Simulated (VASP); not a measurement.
Here is a VASP 6.6.1 calculation.

INCAR

```
ALGO = Normal
EDIFF = 1E-6
ENCUT = 500
GGA = PE
GGA_COMPAT = F
ISIF = 2
ISMEAR = -1
LASPH = T
LCHARG = F
LREAL = F
LWAVE = F
NBANDS = 15
NELM = 120
PREC = Accurate
SIGMA = 0.02
```

The input KPOINTS:

```
k-points
0
Gamma
  6 6 6
```

POSCAR

```
SrTe
1.0
    0.0000000000      3.7248318017      3.7248318017
    3.7248318017      0.0000000000      3.7248318017
    3.7248318017      3.7248318017      0.0000000000
Sr Te
1 1
Direct
    0.0000000000      0.0000000000      0.0000000000
    0.2500000000      0.2500000000      0.2500000000
```

Potentials or basis: VASP PAW PBE potentials, release 64 (Sr_sv, Te).

Run with:

```console
$ cat potpaw_PBE.64/Sr_sv/POTCAR potpaw_PBE.64/Te/POTCAR > POTCAR
$ mpirun -np 1 vasp_std > vasp.out
```

Question: Estimate the pressure.

Answer: 0.2 GPa.

Question: Predict the band gap on the k mesh.

Answer: 2.77 eV (least direct gap 2.91 eV).

Caveat: spin-orbit coupling is left out, which moves the levels of the heavy elements. A k mesh can miss the band edges.

Cost: the PBE single point behind this (2 atoms in its input) took 31 s (wall time) on one MPI rank of Intel Xeon Platinum 8559C (Emerald Rapids). The host was shared, so the time is rough.
